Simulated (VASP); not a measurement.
# BiTe (Fmmm) in VASP: single point with PBEsol

Aim: the single point of BiTe with PBEsol.

All numbers are computed with VASP 6.6.1; they aren't measurements. Logs are shortened: lines on timing, memory, paths and dates and some standing lists are left out, and cuts for length are marked.

### Step 1. The cell of the first run

The structure is orthorhombic, space group Fmmm (No. 69). The conventional cell has a = 6.155 Å, b = 6.394 Å, c = 6.634 Å, α = 90.00°, β = 90.00°, γ = 90.00°. Within 4.1 Å of Bi (site symmetry mmm) lie 6 Te at 3.08 to 3.32 Å. Te (site symmetry mmm) has 6 Bi at 3.08 to 3.32 Å within 4.1 Å.

### Step 2. Single point, PBEsol (strain +0.0375 x Voigt [1, -1, 0, 0, 0, 0])

File INCAR:

```
  ALGO = Normal
  EDIFF = 1E-6
  ENCUT = 520
  GGA = PS
  ISIF = 2
  ISMEAR = 0
  LASPH = T
  LCHARG = F
  LREAL = F
  LWAVE = F
  NBANDS = 18
  NELM = 80
  PREC = Accurate
  SIGMA = 0.15
```

File KPOINTS:

```
k-points
0
Gamma
  16 16 16
```

File POSCAR:

```
BiTe
1.0
    0.0000000000      3.0772605640      3.1971538327
    3.3170471014      0.0000000000      3.1971538327
    3.3170471014      3.0772605640      0.0000000000
Bi Te
1 1
Direct
    0.0000000000      0.0000000000      0.0000000000
    0.5000000000      0.5000000000      0.5000000000
```

Potentials or basis: VASP PAW PBE potentials, release 64 (Bi_d, Te).

On the command line:

```sh
cat potpaw_PBE.64/Bi_d/POTCAR potpaw_PBE.64/Te/POTCAR > POTCAR
mpirun -np 1 vasp_std > vasp.out
```

OUTCAR:

```text
EDIFF = 1E-6
   ENCUT = 520
   GGA = PS
   ISIF = 2
   ISMEAR = 0
   LASPH = T
   LREAL = F
   NELM = 80
   PREC = Accurate

 ion  position               nearest neighbor table
   1  0.000  0.000  0.000-   2 3.08   2 3.08   2 3.20   2 3.20   2 3.32   2 3.32
   2  0.500  0.500  0.500-   1 3.08   1 3.08   1 3.20   1 3.20   1 3.32   1 3.32

  LATTYP: Found a face centered orthorhombic cell.
 ALAT       =     6.1545211280
 B/A-ratio  =     1.0389610390
 C/A-ratio  =     1.0779220779

  Lattice vectors:

 A1 = (  -3.3170471014,   0.0000000000,  -3.1971538327)
 A2 = (  -3.3170471014,   3.0772605640,   0.0000000000)
 A3 = (   0.0000000000,   3.0772605640,  -3.1971538327)

Analysis of symmetry for initial positions (statically):
=====================================================================
 Subroutine PRICEL returns:
 Original cell was already a primitive cell.

 Routine SETGRP: Setting up the symmetry group for a
 face centered orthorhombic supercell.

 Subroutine GETGRP returns: Found  8 space group operations
 (whereof  8 operations were pure point group operations)
 out of a pool of  8 trial point group operations.

The static configuration has the point symmetry D_2h.

Analysis of symmetry for dynamics (positions and initial velocities):
=====================================================================
 Subroutine PRICEL returns:
 Original cell was already a primitive cell.

 Routine SETGRP: Setting up the symmetry group for a
 face centered orthorhombic supercell.

 Subroutine GETGRP returns: Found  8 space group operations
 (whereof  8 operations were pure point group operations)
 out of a pool of  8 trial point group operations.

The dynamic configuration has the point symmetry D_2h.

 Subroutine INISYM returns: Found  8 space group operations
 (whereof  8 operations are pure point group operations),
 and found     1 'primitive' translations

----------------------------------------------------------------------------------------

                                     Primitive cell

  volume of cell :      65.2694

  direct lattice vectors                    reciprocal lattice vectors
     0.000000000  3.077260564  3.197153833    -0.150736479  0.162482178  0.156389097
     3.317047101  0.000000000  3.197153833     0.150736479 -0.162482178  0.156389097
     3.317047101  3.077260564  0.000000000     0.150736479  0.162482178 -0.156389097

  length of vectors
     4.437490869  4.607015748  4.524636345     0.271255403  0.271255403  0.271255403

  position of ions in fractional coordinates (direct lattice)
     0.000000000  0.000000000  0.000000000
     0.500000000  0.500000000  0.500000000

  ion indices of the primitive-cell ions
   primitive index   ion index
                 1           1
                 2           2

----------------------------------------------------------------------------------------

 KPOINTS: k-points

Automatic generation of k-mesh.
 Grid dimensions read from file:
 generate k-points for:   16   16   16

 Generating k-lattice:

  Cartesian coordinates                     Fractional coordinates (reciprocal lattice)
    -0.009421030  0.010155136  0.009774319     0.062500000  0.000000000 -0.000000000
     0.009421030 -0.010155136  0.009774319     0.000000000  0.062500000  0.000000000
     0.009421030  0.010155136 -0.009774319    -0.000000000  0.000000000  0.062500000

  Length of vectors
     0.016953463  0.016953463  0.016953463

  Shift w.r.t. Gamma in fractional coordinates (k-lattice)
     0.000000000  0.000000000  0.000000000

 Subroutine IBZKPT returns following result:
 ===========================================

 Found    621 irreducible k-points:

 Following reciprocal coordinates:
            Coordinates               Weight
  0.000000  0.000000  0.000000      1.000000
  0.062500  0.000000 -0.000000      8.000000
  0.125000  0.000000 -0.000000      8.000000
  0.187500  0.000000 -0.000000      8.000000
  0.250000  0.000000 -0.000000      8.000000
  0.312500  0.000000  0.000000      8.000000
[... 16 lines left out ...]
 -0.125000  0.062500  0.000000      8.000000
 -0.062500  0.062500  0.000000      4.000000
 [... further k-points ...]
   k-points           NKPTS =    621   k-points in BZ     NKDIM =    621   number of bands    NBANDS=     18
   number of dos      NEDOS =    301   number of ions     NIONS =      2
   total plane-waves  NPLWV =  46656
   dimension x,y,z NGX =    36 NGY =   36 NGZ =   36
   dimension x,y,z NGXF=    72 NGYF=   72 NGZF=   72
   ions per type =               1   1
   NGX,Y,Z   is equivalent  to a cutoff of  13.49, 12.99, 13.23 a.u.
   NGXF,Y,Z  is equivalent  to a cutoff of  26.97, 25.98, 26.45 a.u.
 SYSTEM =  unknown system
   PREC   = accura    normal or accurate (medium, high low for compatibility)
   ISTART =      0    job   : 0-new  1-cont  2-samecut
   ICHARG =      2    charge: 1-file 2-atom 10-const
   ISPIN  =      1    spin polarized calculation?
   LNONCOLLINEAR =      F non collinear calculations
   LSORBIT =      F    spin-orbit coupling
   LASPH  =      T    aspherical Exc in radial PAW
   ENCUT  =  520.0 eV  38.22 Ry    6.18 a.u.   8.25  8.57  8.41*2*pi/ulx,y,z
   NELM   =     80;   NELMIN=  2; NELMDL= -5     # of ELM steps
   EDIFF  = 0.1E-05   stopping-criterion for ELM
   LREAL  =      F    real-space projection
   EDIFFG = 0.1E-04   stopping-criterion for IOM
   NSW    =      0    number of steps for IOM
   IBRION =     -1    ionic relax: 0-MD 1-quasi-New 2-CG
   NFREE  =      0    steps in history (QN), initial steepest desc. (CG)
   ISIF   =      2    stress and relaxation
   ISYM   =      2    0-nonsym 1-usesym 2-fastsym
   POTIM  = 0.5000    time-step for ionic-motion
   TEBEG  =    0.0;   TEEND  =   0.0 temperature during run
   PSTRESS=    0.0 pullay stress
   NELECT =      21.0000    total number of electrons
   NUPDOWN=      -1.0000    fix difference up-down
   EMIN   =  10.00;   EMAX   =-10.00  energy-range for DOS
   EFERMI =   0.00;   METHOD = LEGACY
   ISMEAR =     0;   SIGMA  =   0.15  broadening in eV -4-tet -1-fermi 0-gaus
   EFERMI_NEDOS =   21; number of points for ismear=-14 and -15
   IALGO  =     38    algorithm
   IMIX   =      4    mixing-type and parameters
     AMIX     =   0.40;   BMIX     =  1.00
     AMIX_MAG =   1.60;   BMIX_MAG =  1.00
  volume/ion in A,a.u.               =      32.63       220.23
  Fermi-wavevector in a.u.,A,eV,Ry     =   1.121790  2.119875 17.121737  1.258412
  Thomas-Fermi vector in A             =   2.258446
   LORBIT       =      0    0 simple, 1 ext, 2 COOP (PROOUT), +10 PAW based schemes
   GGA     = PS    functional components
   LHFCALC =     F    Hartree Fock is set to
   AEXX    =    0.0000 exact exchange contribution
   IVDW    =     0    specifies the selected vdW correction
   LEPSILON=     F    determine dielectric tensor
   LRPA    =     F    only Hartree local field effects (RPA)
 non-spin polarized calculation
 Gauss-broadening in eV      SIGMA  =   0.15
  energy-cutoff  :      520.00
  volume of cell :       65.27
 maximum number of plane-waves:      1780
 NGX is ok and might be reduce to    36

 number of electron      21.0000004 magnetization

 Free energy of the ion-electron system (eV)
  ---------------------------------------------------
  ext. energy  EPLUGINS =         0.00000000
  ---------------------------------------------------
  free energy    TOTEN  =        -7.93927689 eV

  energy without entropy =       -7.92321610  energy(sigma->0) =       -7.93124649

 E-fermi :   6.9337     XC(G=0):  -9.7518

 val. band max:        6.9314753405   @ k =  -0.4375   0.0000   0.1250
 cond. band min:       6.9448265525   @ k =   0.2500  -0.1875   0.1250
 fundamental gap:      0.0133512120
 Fermi energy:         6.9337346721

 k-point     1 :       0.0000    0.0000    0.0000
  band No.  band energies     occupation
      1     -16.1739      2.00000
      2     -16.1595      2.00000
      3     -16.1428      2.00000
      4     -16.1258      2.00000
      5     -16.1202      2.00000
      6      -6.8916      2.00000
[... 10 lines left out ...]
     17      12.4659      0.00000
     18      13.3044      0.00000

 k-point     2 :       0.0625    0.0000   -0.0000
  band No.  band energies     occupation
      1     -16.1741      2.00000
      2     -16.1592      2.00000
      3     -16.1427      2.00000
      4     -16.1258      2.00000
      5     -16.1200      2.00000
      6      -6.8548      2.00000
[... 10 lines left out ...]
     17      12.6900      0.00000
     18      13.6289      0.00000

 k-point     3 :       0.1250    0.0000   -0.0000
  band No.  band energies     occupation
      1     -16.1748      2.00000
      2     -16.1584      2.00000
      3     -16.1422      2.00000
      4     -16.1258      2.00000
      5     -16.1197      2.00000
      6      -6.7449      2.00000
[... 10 lines left out ...]
     17      13.2763      0.00000
     18      14.3243      0.00000

 k-point     4 :       0.1875    0.0000   -0.0000
  band No.  band energies     occupation
      1     -16.1759      2.00000
      2     -16.1574      2.00000
      3     -16.1415      2.00000
      4     -16.1258      2.00000
      5     -16.1192      2.00000
      6      -6.5629      2.00000
[... 375 lines left out ...]
      4     -16.1257      2.00000
      5     -16.1193      2.00000
      6      -6.4546      2.00000
[... 10 lines left out ...]
     17      14.4583      0.00000
     18      15.0067      0.00000

 k-point    23 :      -0.1250    0.0625    0.0000
  band No.  band energies     occupation
      1     -16.1753      2.00000
      2     -16.1583      2.00000
      3     -16.1412      2.00000
      4     -16.1258      2.00000
      5     -16.1197      2.00000
      6      -6.6598      2.00000
[... 10 lines left out ...]
     17      13.7037      0.00000
     18      14.1747      0.00000

 k-point    24 :      -0.0625    0.0625    0.0000
  band No.  band energies     occupation
      1     -16.1745      2.00000
      2     -16.1590      2.00000
      3     -16.1420      2.00000
      4     -16.1258      2.00000
      5     -16.1200      2.00000
      6      -6.7936      2.00000
[... 10 lines left out ...]
     17      13.1279      0.00000
     18      13.6708      0.00000

 [... further k-points ...]
[... 5 lines left out ...]
  --------------------------------------------------------------------------------------
  -------------------------------------------------------------------------------------
  Total       -1.1544150      1.7827627      0.0491644      0.0000000      0.0000000      0.0000000
  in kB      -28.3376029     43.7617507      1.2068453      0.0000000      0.0000000      0.0000000
  external PRESSURE =       5.5436643 kB  Pullay stress =       0.0000000 kB

 VOLUME and BASIS-vectors are now :
 -----------------------------------------------------------------------------
  energy-cutoff  :      520.00
  volume of cell :       65.27
      direct lattice vectors                 reciprocal lattice vectors
     0.000000000  3.077260564  3.197153833    -0.150736479  0.162482178  0.156389097
     3.317047101  0.000000000  3.197153833     0.150736479 -0.162482178  0.156389097
     3.317047101  3.077260564  0.000000000     0.150736479  0.162482178 -0.156389097

 POSITION                                       TOTAL-FORCE (eV/Angst)
 -----------------------------------------------------------------------------------
      0.00000      0.00000      0.00000         0.000000      0.000000     -0.000000
      3.31705      3.07726      3.19715         0.000000      0.000000      0.000000
 -----------------------------------------------------------------------------------
    total drift:                               -0.000000      0.000000      0.000000

  FREE ENERGIE OF THE ION-ELECTRON SYSTEM (eV)
  ---------------------------------------------------
  free  energy   TOTEN  =        -7.9392768858 eV

  energy  without entropy=       -7.9232160993  energy(sigma->0) =       -7.93124649
```

Run time: 3.6 min. Hardware: 1 thread of Intel Xeon 6975P-C (Granite Rapids), shared host; peak memory 0.78 GiB.

Results:

| Quantity | Value |
| --- | --- |
| Free energy | -7.9393 eV |
| Pressure | 0.6 GPa |
| Band gap on the k mesh | zero (an odd number of electrons rules out a gap without spin polarisation) |

Stress tensor (GPa, compression positive):
```
-2.83  0.00  0.00
 0.00  4.38  0.00
 0.00  0.00  0.12
```

Caveat: the cell differs from its parent crystal (strain +0.0375 x Voigt [1, -1, 0, 0, 0, 0]); the stress differs along the axes, from -3 to 4 GPa; the PAW data sets were made with another functional, which shifts forces and pressure a little; spin-orbit coupling is left out, which moves the levels of the heavy elements; an odd number of electrons without spin polarisation forces a metal; a magnetic or distorted state may lie lower.
